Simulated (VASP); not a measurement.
# Ni (Fm-3m) in VASP: further runs, part 2 of 2

VASP 6.6.1.

## 4. Single point, RPBE (volume scaled by 1.04)

INCAR

```
PREC = Accurate ; ENCUT = 520
EDIFF = 1E-7 ; ISMEAR = -1
SIGMA = 0.1 ; LREAL = F
LASPH = T ; NELM = 100
ALGO = Normal ; ISIF = 2
LWAVE = F ; LCHARG = F
GGA = RP ; NBANDS = 11
```

KPOINTS

```
regular mesh
0
Gamma
  25 25 25
```

POSCAR

```
Ni
1.0
    0.0000000000      1.7974395094      1.7974395094
    1.7974395094      0.0000000000      1.7974395094
    1.7974395094      1.7974395094      0.0000000000
Ni
1
Direct
    0.0000000000      0.0000000000      0.0000000000
```

Started as:

```sh
$ cat potpaw_PBE.64/Ni/POTCAR > POTCAR
$ mpirun -np 1 vasp_std > vasp.out
```

Wall time 21 s (1 thread of Intel Xeon 6975P-C (Granite Rapids), shared host); peak memory 0.17 GiB.

It converged, with:

```yaml
Free_energy: -4.9350 eV
Pressure: -6.1 GPa
Band_gap_on_the_k_mesh: zero (band 5 reaches 8.58 eV, above the bottom of band 6 at 7.71 eV)
```

Levels at points of the mesh, in eV from the Fermi level:
```tsv
k point	band 3	band 4	band 5	band 6	band 7	band 8
(0.00, 0.00, 0.00)	-1.70	-1.70	-0.71	-0.71	23.19	26.71
```

Caveat: the PAW data sets were made with another functional, which shifts forces and pressure a little; the run has no spin polarisation. Spin polarisation is off, so any magnetic state and its effect on volume and gap are missing.

## 5. Single point, RPBE (volume scaled by 1.08)

INCAR

```
SYSTEM = Ni
PREC = Accurate ; ENCUT = 520
EDIFF = 1E-6 ; ISMEAR = -1
SIGMA = 0.1 ; LREAL = .FALSE.
LASPH = .TRUE. ; NELM = 80
ALGO = Normal ; ISIF = 2
LWAVE = .FALSE. ; LCHARG = .FALSE.
GGA = RP ; NBANDS = 11
```

KPOINTS

```
Automatic mesh
0
G
  25 25 25
  0 0 0
```

POSCAR

```
Ni
1.0
    0.0000000000      1.8201943239      1.8201943239
    1.8201943239      0.0000000000      1.8201943239
    1.8201943239      1.8201943239      0.0000000000
Ni
1
Direct
    0.0000000000      0.0000000000      0.0000000000
```

Potentials or basis: VASP PAW PBE potentials, release 64 (Ni).

Started as:

```sh
$ cat potpaw_PBE.64/Ni/POTCAR > POTCAR
$ mpirun -np 1 vasp_std > vasp.out
```

OUTCAR:

```text
SYSTEM = Ni
   PREC = Accurate
   ENCUT = 520
   EDIFF = 1E-6
   ISMEAR = -1
   LREAL = .FALSE.
   LASPH = .TRUE.
   NELM = 80
   ISIF = 2
   GGA = RP

 ion  position               nearest neighbor table
   1  0.000  0.000  0.000-

  LATTYP: Found a face centered cubic cell.
 ALAT       =     3.6403886478

  Lattice vectors:

 A1 = (   0.0000000000,   1.8201943239,   1.8201943239)
 A2 = (   1.8201943239,   0.0000000000,   1.8201943239)
 A3 = (   1.8201943239,   1.8201943239,   0.0000000000)

Analysis of symmetry for initial positions (statically):
=====================================================================
 Subroutine PRICEL returns:
 Original cell was already a primitive cell.

 Routine SETGRP: Setting up the symmetry group for a
 face centered cubic supercell.

 Subroutine GETGRP returns: Found 48 space group operations
 (whereof 48 operations were pure point group operations)
 out of a pool of 48 trial point group operations.

The static configuration has the point symmetry O_h .

Analysis of symmetry for dynamics (positions and initial velocities):
[... 164 lines left out ...]

 k-point     1 :       0.0000    0.0000    0.0000
  band No.  band energies     occupation
      1      -0.1833      2.00000
      2       6.3662      2.00000
      3       6.3662      2.00000
      4       6.3662      2.00000
      5       7.2956      1.99774
      6       7.2956      1.99774
      7      30.8384      0.00000
      8      34.0779      0.00000
      9      34.0779      0.00000
     10      34.0779      0.00000
     11      36.7833      0.00000
[... 309 lines left out ...]
 k-point    24 :       0.4400    0.0400    0.0000
  band No.  band energies     occupation
      1       3.9890      2.00000
      2       6.3270      2.00000
      3       6.3785      2.00000
      4       7.0995      1.99968
      5       7.8938      1.37991
      6       8.0769      0.52594
      7      14.5651      0.00000
      8      29.2469      0.00000
      9      30.3182      0.00000
     10      31.1945      0.00000
     11      34.5843      0.00000

 [... further k-points ...]

------------------------ aborting loop because EDIFF is reached ----------------------------------------

  FORCE on cell =-STRESS in cart. coord.  units (eV):
  Direction    XX          YY          ZZ          XY          YZ          ZX
  --------------------------------------------------------------------------------------
  -------------------------------------------------------------------------------------
  Total       -0.8364568     -0.8364568     -0.8364568      0.0000000      0.0000000     -0.0000000
  in kB     -111.1145299   -111.1145299   -111.1145299      0.0000000      0.0000000     -0.0000000
  external PRESSURE =    -111.1145299 kB  Pullay stress =       0.0000000 kB

 VOLUME and BASIS-vectors are now :
 -----------------------------------------------------------------------------
  energy-cutoff  :      520.00
  volume of cell :       12.06
      direct lattice vectors                 reciprocal lattice vectors
     0.000000000  1.820194324  1.820194324    -0.274695945  0.274695945  0.274695945
     1.820194324  0.000000000  1.820194324     0.274695945 -0.274695945  0.274695945
     1.820194324  1.820194324  0.000000000     0.274695945  0.274695945 -0.274695945

 POSITION                                       TOTAL-FORCE (eV/Angst)
 -----------------------------------------------------------------------------------
      0.00000      0.00000      0.00000         0.000000      0.000000      0.000000
 -----------------------------------------------------------------------------------
    total drift:                                0.000000      0.000000      0.000000

  FREE ENERGIE OF THE ION-ELECTRON SYSTEM (eV)
  ---------------------------------------------------
  free  energy   TOTEN  =        -4.9106214257 eV

  energy  without entropy=       -4.8155720800  energy(sigma->0) =       -4.86309675
```

stdout:

```text
POSCAR found type information on POSCAR Ni
 POSCAR found :  1 types and       1 ions
 scaLAPACK will be used
 -----------------------------------------------------------------------------
|                                                                             |
|                                                                             |
|     You enforced a specific xc type in the INCAR file but a different       |
|     I HOPE YOU KNOW WHAT YOU ARE DOING!                                     |
|                                                                             |
 -----------------------------------------------------------------------------

 LDA part: xc-table for (Slater+PW92), standard interpolation
 POSCAR, INCAR and KPOINTS ok, starting setup
 FFT: planning ... GRIDC
 FFT: planning ... GRID_SOFT
 FFT: planning ... GRID
 WAVECAR not read
 entering main loop
```

Run time: 20 s. Hardware: 1 thread of Intel Xeon 6975P-C (Granite Rapids), shared host; peak memory 0.17 GiB.

What came out:

```
Free energy            : -4.9106 eV
Pressure               : -11.1 GPa
Band gap on the k mesh : zero (band 5 reaches 8.08 eV, above the bottom of band 6 at 7.26 eV)
```

Levels at points of the mesh, in eV from the Fermi level:
| k point | band 1 | band 2 | band 3 | band 4 | band 5 | band 6 | band 7 | band 8 | band 9 | band 10 |
| --- | --- | --- | --- | --- | --- | --- | --- | --- | --- | --- |
| (0.00, 0.00, 0.00) | -8.16 | -1.61 | -1.61 | -1.61 | -0.68 | -0.68 | 22.86 | 26.10 | 26.10 | 26.10 |

Caveat: the PAW data sets were made with another functional, which shifts forces and pressure a little; the run has no spin polarisation. Spin polarisation is off, so any magnetic state and its effect on volume and gap are missing.

## 6. Overview

| cell | gap on the mesh (eV) | pressure (GPa) |
| --- | --- | --- |
| a = 2.509 Å, angles 60.0°, 1 atom | none | 0.3 |
| a = 2.542 Å, angles 60.0°, 1 atom | none | -6.1 |
| a = 2.574 Å, angles 60.0°, 1 atom | none | -11.1 |

Alike in all rows: task single point; level RPBE; potentials or basis VASP PAW PBE potentials, release 64 (Ni); no spin polarisation; k mesh 25 × 25 × 25; cutoff (eV) 520; smearing fermi-dirac 0.1 eV.

Caveats: the PAW data sets were made with another functional, which shifts forces and pressure a little; the run has no spin polarisation.

Absolute energies hang on the potentials; compare differences alone.
